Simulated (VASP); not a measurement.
## ZnO: single point with PBE+D3(BJ)

System: ZnO, a slab with vacuum.

```xyz
4
Lattice="3.2707 0.0000 0.0000 -1.6354 2.8325 0.0000 0.0000 0.0000 17.5000" Properties=species:S:1:pos:R:3 pbc="T T T"
Zn    0.0000    1.8884    4.5000
Zn    0.0000    1.8884    9.8000
O     1.6354    0.9442    4.5000
O     1.6354    0.9442    9.8000
```

```json
{
 "Program": "VASP 6.6.1",
 "Task": "single point",
 "Functional": "PBE",
 "Dispersion": "D3(BJ)",
 "Potentials or basis": "VASP PAW PBE potentials, release 64 (Zn, O)",
 "Cutoff": "520 eV",
 "k mesh": "9 × 9 × 1",
 "Occupations": "gaussian, width 0.05 eV",
 "Spin": "no spin polarisation",
 "Dipole correction": "yes",
 "Further INCAR settings": "ALGO = Normal; EDIFF = 1e-06; NBANDS = 26; NELMDL = -8"
}
```

```json
{
 "Largest force": "0.024 eV/Å",
 "Band gap on the k mesh": "1.49 eV",
 "Dispersion energy per atom": "-0.091 eV"
}
```

Forces in eV/Å, atoms in the order of the input:
```
Zn   0.000  0.000  0.024
Zn   0.000  0.000 -0.024
O    0.000  0.000  0.004
O    0.000  0.000 -0.004
```

Levels at points of the mesh, in eV from the valence-band top:
| k point | band 14 | band 15 | band 16 | band 17 | band 18 | band 19 | band 20 | band 21 | band 22 | band 23 |
| --- | --- | --- | --- | --- | --- | --- | --- | --- | --- | --- |
| (0.00, 0.00, 0.00) | -2.54 | 0.00 | 0.00 | 0.00 | 0.00 | 1.49 | 1.85 | 4.32 | 5.03 | 5.40 |

Run time: 2.2 min on 1 thread of Intel Xeon 8259CL, with other jobs on the host, peak memory 0.29 GiB.
